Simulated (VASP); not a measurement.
# Al2Ru (I4/mmm) in VASP: a series of runs

Al2Ru is run at these levels: PBEsol; tasks: single point.

All numbers are computed with VASP 6.6.1; they aren't measurements. Logs are shortened: lines on timing, memory, paths and dates and some standing lists are left out, and cuts for length are marked.

## 1. The cell of the first run

The structure is tetragonal, space group I4/mmm (No. 139). The conventional cell has a = 3.168 Å, b = 3.168 Å, c = 8.423 Å, α = 90.00°, β = 90.00°, γ = 90.00°. Al (site symmetry 4mm) has 5 Ru at 2.61 to 2.87 Å and 9 Al at 2.68 to 3.17 Å within 3.4 Å. Ru (site symmetry 4/mmm) has 10 Al at 2.61 to 2.87 Å and 4 Ru at 3.17 Å within 3.4 Å.

## 2. Single point, PBEsol

Input file INCAR:

```
ALGO = Normal
EDIFF = 1E-6
ENCUT = 500
GGA = PS
GGA_COMPAT = False
ISIF = 2
ISMEAR = 0
LASPH = True
LCHARG = False
LREAL = False
LWAVE = False
NBANDS = 17
NELM = 120
PREC = Accurate
SIGMA = 0.15
```

Input file KPOINTS:

```
Automatic mesh
0
Gamma
  22 22 22
  0.5 0.5 0.5
```

Input file POSCAR:

```
Al2Ru
1.0
   -1.5840890652      1.5840890652      4.2115520738
    1.5840890652     -1.5840890652      4.2115520738
    1.5840890652      1.5840890652     -4.2115520738
Al Ru
2 1
Direct
    0.6590760825      0.6590760825      0.0000000000
    0.3409239175      0.3409239175      0.0000000000
    0.0000000000      0.0000000000      0.0000000000
```

Potentials or basis: VASP PAW PBE potentials, release 64 (Al, Ru_pv).

Command:

```bash
$ cat potpaw_PBE.64/Al/POTCAR potpaw_PBE.64/Ru_pv/POTCAR > POTCAR
$ mpirun -np 1 vasp_std > vasp.out
```

OUTCAR:

```text
EDIFF = 1E-6
   ENCUT = 500
   GGA = PS
   ISIF = 2
   ISMEAR = 0
   LASPH = True
   LREAL = False
   NELM = 120
   PREC = Accurate

 ion  position               nearest neighbor table
   1  0.659  0.659  0.000-   3 2.61   3 2.61   3 2.61   3 2.61   2 2.68   2 2.71   2 2.71   2 2.71
                             2 2.71   3 2.87
   2  0.341  0.341  0.000-   3 2.61   3 2.61   3 2.61   3 2.61   1 2.68   1 2.71   1 2.71   1 2.71
                             1 2.71   3 2.87
   3  0.000  0.000  0.000-   1 2.61   1 2.61   1 2.61   2 2.61   1 2.61   2 2.61   2 2.61   2 2.61
                             1 2.87   2 2.87

  LATTYP: Found a body centered tetragonal cell.
 ALAT       =     3.1681781304
 C/A-ratio  =     2.6586586363

  Lattice vectors:

 A1 = (  -1.5840890652,   1.5840890652,   4.2115520738)
 A2 = (   1.5840890652,  -1.5840890652,   4.2115520738)
 A3 = (   1.5840890652,   1.5840890652,  -4.2115520738)

Analysis of symmetry for initial positions (statically):
=====================================================================
 Subroutine PRICEL returns:
 Original cell was already a primitive cell.

 Routine SETGRP: Setting up the symmetry group for a
 body centered tetragonal supercell.

 Subroutine GETGRP returns: Found 16 space group operations
 (whereof 16 operations were pure point group operations)
 out of a pool of 16 trial point group operations.

The static configuration has the point symmetry D_4h.

Analysis of symmetry for dynamics (positions and initial velocities):
=====================================================================
 Subroutine PRICEL returns:
 Original cell was already a primitive cell.

 Routine SETGRP: Setting up the symmetry group for a
 body centered tetragonal supercell.

 Subroutine GETGRP returns: Found 16 space group operations
 (whereof 16 operations were pure point group operations)
 out of a pool of 16 trial point group operations.

The dynamic configuration has the point symmetry D_4h.

 Subroutine INISYM returns: Found 16 space group operations
 (whereof 16 operations are pure point group operations),
 and found     1 'primitive' translations

----------------------------------------------------------------------------------------

                                     Primitive cell

  volume of cell :      42.2728

  direct lattice vectors                    reciprocal lattice vectors
    -1.584089065  1.584089065  4.211552074     0.000000000  0.315638818  0.118721077
     1.584089065 -1.584089065  4.211552074     0.315638818  0.000000000  0.118721077
     1.584089065  1.584089065 -4.211552074     0.315638818  0.315638818  0.000000000

  length of vectors
     4.770308921  4.770308921  4.770308921     0.337227753  0.337227753  0.446380697

  position of ions in fractional coordinates (direct lattice)
     0.659076083  0.659076083  0.000000000
     0.340923917  0.340923917  0.000000000
     0.000000000  0.000000000  0.000000000

  ion indices of the primitive-cell ions
   primitive index   ion index
                 1           1
                 2           2
                 3           3

----------------------------------------------------------------------------------------

 KPOINTS: Automatic mesh

Automatic generation of k-mesh.
 Grid dimensions read from file:
 generate k-points for:   22   22   22

 Generating k-lattice:

  Cartesian coordinates                     Fractional coordinates (reciprocal lattice)
     0.000000000  0.014347219  0.005396413     0.045454545  0.000000000 -0.000000000
     0.014347219  0.000000000  0.005396413     0.000000000  0.045454545 -0.000000000
     0.014347219  0.014347219  0.000000000     0.000000000  0.000000000  0.045454545

  Length of vectors
     0.015328534  0.015328534  0.020290032

  Shift w.r.t. Gamma in fractional coordinates (k-lattice)
     0.500000000  0.500000000  0.500000000

 Subroutine IBZKPT returns following result:
 ===========================================

 Found    828 irreducible k-points:

 Following reciprocal coordinates:
            Coordinates               Weight
  0.022727  0.022727  0.022727      8.000000
  0.068182  0.022727  0.022727     16.000000
  0.113636  0.022727  0.022727     16.000000
  0.159091  0.022727  0.022727     16.000000
  0.204545  0.022727  0.022727     16.000000
  0.250000  0.022727  0.022727     16.000000
[... 16 lines left out ...]
 -0.477273  0.068182  0.022727     16.000000
 -0.431818  0.068182  0.022727     16.000000
 [... further k-points ...]
   k-points           NKPTS =    828   k-points in BZ     NKDIM =    828   number of bands    NBANDS=     17
   number of dos      NEDOS =    301   number of ions     NIONS =      3
   total plane-waves  NPLWV =  46656
   dimension x,y,z NGX =    36 NGY =   36 NGZ =   36
   dimension x,y,z NGXF=    72 NGYF=   72 NGZF=   72
   ions per type =               2   1
   NGX,Y,Z   is equivalent  to a cutoff of  12.55, 12.55, 12.55 a.u.
   NGXF,Y,Z  is equivalent  to a cutoff of  25.09, 25.09, 25.09 a.u.
 SYSTEM =  unknown system
   PREC   = accura    normal or accurate (medium, high low for compatibility)
   ISTART =      0    job   : 0-new  1-cont  2-samecut
   ICHARG =      2    charge: 1-file 2-atom 10-const
   ISPIN  =      1    spin polarized calculation?
   LNONCOLLINEAR =      F non collinear calculations
   LSORBIT =      F    spin-orbit coupling
   LASPH  =      T    aspherical Exc in radial PAW
   ENCUT  =  500.0 eV  36.75 Ry    6.06 a.u.   8.70  8.70  8.70*2*pi/ulx,y,z
   NELM   =    120;   NELMIN=  2; NELMDL= -5     # of ELM steps
   EDIFF  = 0.1E-05   stopping-criterion for ELM
   LREAL  =      F    real-space projection
   EDIFFG = 0.1E-04   stopping-criterion for IOM
   NSW    =      0    number of steps for IOM
   IBRION =     -1    ionic relax: 0-MD 1-quasi-New 2-CG
   NFREE  =      0    steps in history (QN), initial steepest desc. (CG)
   ISIF   =      2    stress and relaxation
   ISYM   =      2    0-nonsym 1-usesym 2-fastsym
   POTIM  = 0.5000    time-step for ionic-motion
   TEBEG  =    0.0;   TEEND  =   0.0 temperature during run
   PSTRESS=    0.0 pullay stress
   NELECT =      20.0000    total number of electrons
   NUPDOWN=      -1.0000    fix difference up-down
   EMIN   =  10.00;   EMAX   =-10.00  energy-range for DOS
   EFERMI =   0.00;   METHOD = LEGACY
   ISMEAR =     0;   SIGMA  =   0.15  broadening in eV -4-tet -1-fermi 0-gaus
   EFERMI_NEDOS =   21; number of points for ismear=-14 and -15
   IALGO  =     38    algorithm
   IMIX   =      4    mixing-type and parameters
     AMIX     =   0.40;   BMIX     =  1.00
     AMIX_MAG =   1.60;   BMIX_MAG =  1.00
  volume/ion in A,a.u.               =      14.09        95.09
  Fermi-wavevector in a.u.,A,eV,Ry     =   1.275649  2.410626 22.140478  1.627279
  Thomas-Fermi vector in A             =   2.408349
   LORBIT       =      0    0 simple, 1 ext, 2 COOP (PROOUT), +10 PAW based schemes
   GGA     = PS    functional components
   LHFCALC =     F    Hartree Fock is set to
   AEXX    =    0.0000 exact exchange contribution
   IVDW    =     0    specifies the selected vdW correction
   LEPSILON=     F    determine dielectric tensor
   LRPA    =     F    only Hartree local field effects (RPA)
 non-spin polarized calculation
 Gauss-broadening in eV      SIGMA  =   0.15
  energy-cutoff  :      500.00
  volume of cell :       42.27
 maximum number of plane-waves:      1087
   NGX = 17   NGY = 17   NGZ = 17

 number of electron      19.9999998 magnetization

 Free energy of the ion-electron system (eV)
  ---------------------------------------------------
  ext. energy  EPLUGINS =         0.00000000
  ---------------------------------------------------
  free energy    TOTEN  =       -20.30749168 eV

  energy without entropy =      -20.30346451  energy(sigma->0) =      -20.30547809

 E-fermi :  10.1131     XC(G=0): -11.8920

 val. band max:       10.0990099067   @ k =  -0.2045   0.2500   0.0227
 cond. band min:      10.1156398963   @ k =  -0.2955   0.1591   0.0682
 fundamental gap:      0.0166299895
 Fermi energy:        10.1131165358

 k-point     1 :       0.0227    0.0227    0.0227
  band No.  band energies     occupation
      1     -32.4287      2.00000
      2     -32.4286      2.00000
      3     -32.3155      2.00000
      4      -0.5080      2.00000
      5       4.9561      2.00000
      6       6.4942      2.00000
[... 9 lines left out ...]
     16      16.7590      0.00000
     17      18.1916      0.00000

 k-point     2 :       0.0682    0.0227    0.0227
  band No.  band energies     occupation
      1     -32.4354      2.00000
      2     -32.4281      2.00000
      3     -32.3148      2.00000
      4      -0.3953      2.00000
      5       5.0022      2.00000
      6       6.5303      2.00000
[... 9 lines left out ...]
     16      17.1433      0.00000
     17      18.8836      0.00000

 k-point     3 :       0.1136    0.0227    0.0227
  band No.  band energies     occupation
      1     -32.4459      2.00000
      2     -32.4272      2.00000
      3     -32.3139      2.00000
      4      -0.2089      2.00000
      5       5.0714      2.00000
      6       6.5782      2.00000
[... 9 lines left out ...]
     16      17.4691      0.00000
     17      19.8143      0.00000

 k-point     4 :       0.1591    0.0227    0.0227
  band No.  band energies     occupation
      1     -32.4594      2.00000
      2     -32.4260      2.00000
      3     -32.3126      2.00000
      4       0.0488      2.00000
      5       5.1506      2.00000
      6       6.5974      2.00000
[... 9 lines left out ...]
     16      17.8459      0.00000
     17      20.7420      0.00000
[... 343 lines left out ...]
      1     -32.5380      2.00000
      2     -32.4255      2.00000
      3     -32.3045      2.00000
      4       3.2941      2.00000
      5       3.6516      2.00000
      6       5.8255      2.00000
[... 9 lines left out ...]
     16      19.6993      0.00000
     17      20.1240      0.00000

 k-point    23 :      -0.4773    0.0682    0.0227
  band No.  band energies     occupation
      1     -32.5357      2.00000
      2     -32.4257      2.00000
      3     -32.3047      2.00000
      4       2.8201      2.00000
      5       4.0908      2.00000
      6       5.9146      2.00000
[... 9 lines left out ...]
     16      19.7711      0.00000
     17      20.1818      0.00000

 k-point    24 :      -0.4318    0.0682    0.0227
  band No.  band energies     occupation
      1     -32.5291      2.00000
      2     -32.4263      2.00000
      3     -32.3053      2.00000
      4       2.2656      2.00000
      5       4.5667      2.00000
      6       6.0497      2.00000
[... 9 lines left out ...]
     16      19.6628      0.00000
     17      20.1588      0.00000

 [... further k-points ...]

------------------------ aborting loop because EDIFF is reached ----------------------------------------

  FORCE on cell =-STRESS in cart. coord.  units (eV):
  Direction    XX          YY          ZZ          XY          YZ          ZX
  --------------------------------------------------------------------------------------
  -------------------------------------------------------------------------------------
  Total       -1.5394749     -1.5394749     -0.8056586      0.0000000      0.0000000     -0.0000000
  in kB      -58.3474437    -58.3474437    -30.5351665      0.0000000      0.0000000     -0.0000000
  external PRESSURE =     -49.0766846 kB  Pullay stress =       0.0000000 kB

 VOLUME and BASIS-vectors are now :
 -----------------------------------------------------------------------------
  energy-cutoff  :      500.00
  volume of cell :       42.27
      direct lattice vectors                 reciprocal lattice vectors
    -1.584089065  1.584089065  4.211552074     0.000000000  0.315638818  0.118721077
     1.584089065 -1.584089065  4.211552074     0.315638818  0.000000000  0.118721077
     1.584089065  1.584089065 -4.211552074     0.315638818  0.315638818  0.000000000

 POSITION                                       TOTAL-FORCE (eV/Angst)
 -----------------------------------------------------------------------------------
      0.00000      0.00000      5.55147        -0.000000     -0.000000      0.034096
      0.00000      0.00000      2.87164        -0.000000     -0.000000     -0.034096
      0.00000      0.00000      0.00000         0.000000      0.000000      0.000000
 -----------------------------------------------------------------------------------
    total drift:                                0.000000     -0.000000      0.000000

  FREE ENERGIE OF THE ION-ELECTRON SYSTEM (eV)
  ---------------------------------------------------
  free  energy   TOTEN  =       -20.3074916831 eV

  energy  without entropy=      -20.3034645067  energy(sigma->0) =      -20.30547809
```

Run time: 19 min. Hardware: 1 thread of Oxide Virtual Turin-like, shared host; peak memory 0.6 GiB.

What came out:

```
Free energy            : -20.3075 eV
Pressure               : -4.9 GPa
Largest force          : 0.034 eV/Å
Band gap on the k mesh : zero (bands 10 and 11 overlap by 0.21 eV)
```

Forces in eV/Å, atoms in the order of the input:
```
Al   0.000  0.000  0.034
Al   0.000  0.000 -0.034
Ru   0.000  0.000  0.000
```

Stress tensor (GPa, compression positive):
```
-5.83  0.00  0.00
 0.00 -5.83  0.00
 0.00  0.00 -3.05
```

Caveat: the cell stands under tension; the PAW data sets were made with another functional, which shifts forces and pressure a little.

## 3. Single point, PBEsol

This run uses another cell than the first one, of 14.29 Å³/atom.

Input file INCAR:

```
ALGO     = Normal         # electronic algorithm
EDIFF    = 1E-6           # SCF threshold, eV
ENCUT    = 500            # plane-wave cutoff, eV
GGA      = PS             # functional
GGA_COMPAT= F            
ISIF     = 2              # what is computed and relaxed
ISMEAR   = 0              # smearing method
LASPH    = T              # aspherical terms in the spheres
LCHARG   = T              # write CHGCAR
LELF     = T              # ELF
LREAL    = F              # projectors in reciprocal space
LVHAR    = T            
LWAVE    = F              # write WAVECAR
NBANDS   = 17             # bands
NELM     = 120            # most SCF steps
PREC     = Accurate       # precision mode
SIGMA    = 0.15           # smearing width, eV
```

Input file KPOINTS:

```
k-points
0
Gamma
  22 22 22
```

Input file POSCAR:

```
Al2Ru
1.0
   -1.6074992485      1.6074992485      4.1483787927
    1.6074992485     -1.6074992485      4.1483787927
    1.6074992485      1.6074992485     -4.1483787927
Al Ru
2 1
Direct
    0.6590760825      0.6590760825      0.0000000000
    0.3409239175      0.3409239175      0.0000000000
    0.0000000000      0.0000000000      0.0000000000
```

Potentials or basis: VASP PAW PBE potentials, release 64 (Al, Ru_pv).

Command:

```bash
$ cat potpaw_PBE.64/Al/POTCAR potpaw_PBE.64/Ru_pv/POTCAR > POTCAR
$ mpirun -np 1 vasp_std > vasp.out
```

It took 19 min on 1 thread of Oxide Virtual Turin-like, shared host; peak memory 0.61 GiB.

The run converged. Its results:

```
Free energy            : -20.2549 eV
Pressure               : -6.7 GPa
Largest force          : 0.252 eV/Å
Band gap on the k mesh : zero (bands 10 and 11 overlap by 0.39 eV)
```

Forces in eV/Å, atoms in the order of the input:
```
Al   0.000  0.000  0.252
Al   0.000  0.000 -0.252
Ru   0.000  0.000  0.000
```

Stress tensor (GPa, compression positive):
```
-9.63  0.00  0.00
 0.00 -9.63  0.00
 0.00  0.00 -0.89
```

Levels at points of the mesh, in eV from the Fermi level:
```
           k point  band 6  band 7  band 8  band 9  band 10  band 11  band 12  band 13  band 14  band 15
(0.00, 0.00, 0.00)   -3.53   -1.96   -1.96   -1.34    -1.05     2.73     4.71     5.61     5.61     6.05
(0.50, 0.00, 0.00)   -4.28   -2.62   -2.52   -2.49    -1.38     0.43     3.20     5.54     6.51     8.12
(0.50, 0.50, 0.00)   -3.41   -3.04   -2.96   -1.30    -0.37     0.10     1.65     2.30     4.74     4.97
(0.50, 0.50, 0.50)   -3.71   -2.30   -1.45   -1.45    -1.02     2.72     2.72     6.30     7.31     7.90
```

Caveat: the stress differs along the axes, from -10 to -1 GPa; the PAW data sets were made with another functional, which shifts forces and pressure a little.

## 4. Single point, PBEsol

This run uses another cell than the first one, of 14.30 Å³/atom.

Input file INCAR:

```
PREC     = Accurate       # precision mode
ENCUT    = 500            # plane-wave cutoff, eV
EDIFF    = 1E-6           # SCF threshold, eV
ISMEAR   = 1              # smearing method
SIGMA    = 0.15           # smearing width, eV
LREAL    = False          # projectors in reciprocal space
LASPH    = True           # aspherical terms in the spheres
NELM     = 120            # most SCF steps
ALGO     = Normal         # electronic algorithm
ISIF     = 2              # what is computed and relaxed
LWAVE    = False          # write WAVECAR
LCHARG   = True           # write CHGCAR
GGA      = PS             # functional
LELF     = True           # ELF
LVHAR    = True         
NBANDS   = 17             # bands
GGA_COMPAT= False
```

Input file KPOINTS:

```
Automatic mesh
0
Gamma
  22 22 22
```

Input file POSCAR:

```
Al2Ru
1.0
   -1.5840890652      1.5840890652      4.2747253549
    1.5840890652     -1.5840890652      4.2747253549
    1.5840890652      1.5840890652     -4.2747253549
Al Ru
2 1
Direct
    0.6590760825      0.6590760825      0.0000000000
    0.3409239175      0.3409239175      0.0000000000
    0.0000000000      0.0000000000      0.0000000000
```

Command:

```bash
$ cat potpaw_PBE.64/Al/POTCAR potpaw_PBE.64/Ru_pv/POTCAR > POTCAR
$ mpirun -np 1 vasp_std > vasp.out
```

Run time: 19 min. Hardware: 1 thread of Oxide Virtual Turin-like, shared host; peak memory 0.61 GiB.

The run converged. Its results:

```
Free energy            : -20.2842 eV
Pressure               : -7.4 GPa
Largest force          : 0.130 eV/Å
Band gap on the k mesh : zero (bands 10 and 11 overlap by 0.19 eV)
```

Forces on the atoms (eV/Å):
```
Al   0.000  0.000 -0.130
Al   0.000  0.000  0.130
Ru   0.000  0.000  0.000
```

Stress tensor (GPa, compression positive):
```
-7.27  0.00  0.00
 0.00 -7.27  0.00
 0.00  0.00 -7.56
```

Levels at points of the mesh, in eV from the Fermi level:
```tsv
k point	band 6	band 7	band 8	band 9	band 10	band 11	band 12	band 13	band 14	band 15
(0.00, 0.00, 0.00)	-3.64	-1.97	-1.93	-1.93	-0.96	2.24	4.70	5.90	5.90	5.99
(0.50, 0.00, 0.00)	-4.44	-2.79	-2.68	-2.46	-1.38	0.48	2.84	5.04	6.78	8.26
(0.50, 0.50, 0.00)	-3.38	-3.26	-2.98	-1.34	-0.36	0.19	1.66	1.94	4.72	4.99
(0.50, 0.50, 0.50)	-3.79	-2.49	-1.51	-1.51	-0.93	3.00	3.00	6.21	6.29	8.15
```

Caveat: the cell stands under tension; the PAW data sets were made with another functional, which shifts forces and pressure a little.

## 5. The runs side by side

```tsv
cell	k mesh	smearing	gap on the mesh (eV)	pressure (GPa)	largest force (eV/Å)
a = 4.770 Å, angles 141.2, 141.2, 56.0°, 3 atoms	22 × 22 × 22, shifted	gaussian 0.15 eV	none	-4.9	0.03
a = 4.730 Å, angles 140.3, 140.3, 57.4°, 3 atoms	22 × 22 × 22	gaussian 0.15 eV	none	-6.7	0.25
a = 4.826 Å, angles 141.7, 141.7, 55.3°, 3 atoms	22 × 22 × 22	methfessel-paxton 0.15 eV	none	-7.4	0.13
```

Alike in all rows: task single point; level PBEsol; potentials or basis VASP PAW PBE potentials, release 64 (Al, Ru_pv); no spin polarisation; cutoff (eV) 500.

Caveats: the PAW data sets were made with another functional, which shifts forces and pressure a little; the cell stands under tension (at least some runs); the stress differs along the axes, from -10 to -1 GPa (at least some runs).

Total energies depend on the potentials used, so only differences within one code and one set of settings carry meaning.

The gap in the log of VASP goes by the Fermi energy; the results here count the filled bands.